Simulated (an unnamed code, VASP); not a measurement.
# TiPd2 in VASP and in the unnamed code

The input INCAR:

```
SYSTEM = TiPd2
  PREC = Accurate
  ENCUT = 470
  EDIFF = 1E-8
  ISMEAR = -1
  SIGMA = 0.05
  LREAL = .False.
  LASPH = .True.
  NELM = 120
  ALGO = Normal
  ISIF = 2
  LWAVE = .False.
  LCHARG = .False.
  LEFG = .True.
  NBANDS = 31
  GGA_COMPAT = .False.
```

Contents of KPOINTS:

```
Automatic mesh
0
Gamma
  16 16 16
  0 0 0
```

POSCAR

```
TiPd2
1.0
   -1.0978795644      1.5578330110      3.3385726896
    1.0978795644     -1.5578330110      3.3385726896
    1.0978795644      1.5578330110     -3.3385726896
Ti Pd
1 2
Direct
    0.0000000000      0.0000000000      0.0000000000
    0.6638790927      0.6638790927      0.0000000000
    0.3361209073      0.3361209073      0.0000000000
```

Input for the unnamed code:

```yaml
crystal:
  lattice:
    - [-1.0978795644, 1.557833011, 3.3385726896]
    - [1.0978795644, -1.557833011, 3.3385726896]
    - [1.0978795644, 1.557833011, -3.3385726896]
  atoms:
    - { symbol: Ti, position: [0.0, 0.0, 0.0] }
    - { symbol: Pd, position: [0.6638790927, 0.6638790927, 0.0] }
    - { symbol: Pd, position: [0.3361209073, 0.3361209073, 0.0] }
kpoints:
  mp_grid: { grid: [16, 16, 16] }
  band_path:
    path:
      - [0.0, 0.0, 0.0]
      - [0.5, 0.5, -0.5]
      - [0.2770350849, 0.7229649151, -0.2770350849]
      - [-0.2770350849, 0.2770350849, 0.2770350849]
      - [0.0, 0.0, 0.0]
      - [0.3044327331, -0.3044327331, 0.3044327331]
      - [0.6955672669, 0.3044327331, -0.3044327331]
      - [0.5, 0.5, -0.5]
      - [0.0, 0.0, 0.0]
    npoints: 6
scf:
  occupations: { method: fermi_dirac, width: 0.05 }
hamiltonian:
  xc: lda
  pseudopotentials: { kind: paw }
output:
  forces: true
  stress: true
  eigenvalues: true
  efg: { contact_densities: true }
  populations: true
```

Change from the starting cell: volume scaled by 0.5, PAW files.

Alike in both runs: task electric field gradients; functional LDA; k mesh 16 × 16 × 16; occupations fermi-dirac, width 0.05 eV; no spin polarisation.

|  | VASP | unnamed code |
| --- | --- | --- |
| version | VASP 6.6.1 | unnamed code |
| potentials or method | VASP PAW LDA potentials, release 64 (Ti_sv, Pd_sv_GW) | PAW with the unnamed code's default frozen-core files, scalar-relativistic |
| plane-wave cutoff (eV) | 470 | 420 |
| valence electrons in the cell | 48 | 48 |

|  | VASP | unnamed code | unnamed code less VASP |
| --- | --- | --- | --- |
| size of Vzz on the site where it differs most (V/Å²) | 93.7 | 96.6 | +2.99 |

LDA's correlation is that of Perdew and Zunger in VASP and of Perdew and Wang (1992) in the unnamed code.

Noted on VASP's run: the cell as given lies far from equilibrium.

Cost of the runs:

- unnamed code: 14 s of wall time on 1 thread of an AMD EPYC 9R14 (Zen 4), started by `dft run input.yaml --threads 1 --pin off --max-ram 3072MiB --backend cpu --events-out ev --progress --plain --runs-dir out`.

Each time is that of a single run on a host shared with other jobs, which can slow it. A time includes anything else that the run computed. The unnamed code was a development build.
